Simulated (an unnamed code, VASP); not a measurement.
# C: VASP beside the unnamed code

```
C
1.0
     4.12821    0.00000    0.00000
     0.00000    4.12821    0.00000
     0.00000    0.00000    2.78815
C
8
Direct
  0.31381 0.93120 0.50000
  0.68619 0.93120 0.00000
  0.68619 0.06880 0.50000
  0.93120 0.68619 0.00000
  0.93120 0.31381 0.50000
  0.31381 0.06880 0.00000
  0.06880 0.31381 0.00000
  0.06880 0.68619 0.50000
```

Alike in both runs: task relaxation of cell and atoms; functional PBE; k mesh 4 × 4 × 6; occupations gaussian, width 0.1 eV; no spin polarisation.

|  | VASP | unnamed code |
| --- | --- | --- |
| version | VASP 6.6.1 | unnamed code |
| potentials or method | VASP PAW PBE potentials, release 64 (C), cutoff 600 eV | scalar-relativistic, plane waves, PAW |
| valence electrons in the cell | 32 | 32 |

The unnamed code gave:

```
gap on the k mesh at the Fermi level, each at its own relaxed structure (eV) : none
relaxed volume (Å³/atom)                                                     : 12.19
relaxed cell length with the largest relative difference (Å)                 : 6.238
```

Question: Estimate VASP's values.

Answer: gap on the k mesh at the Fermi level, each at its own relaxed structure (eV): none; relaxed volume (Å³/atom): 9.62; relaxed cell length with the largest relative difference (Å): 5.509.

A gap of «none» marks a metal or a gap that the smearing closes. One of these differences is far larger than is usual between the two programs; its cause wasn't traced.

The k mesh is coarse, so the values compare programs but aren't converged. Noted on VASP's run: the volume moved by over 15 %.

Run times:

- unnamed code: 49 s of wall time on 1 thread of an Intel Xeon 6975P-C (Granite Rapids), started by `dft run input.yaml --threads 1 --pin off --max-ram 2560MiB --backend cpu --events-out ev --progress --plain --runs-dir out`.

Each run was timed once on a shared host, so it is rough. The unnamed code's time covers its whole relaxation, of 31 steps. The unnamed code was a development build. These times show the scale of the cost.
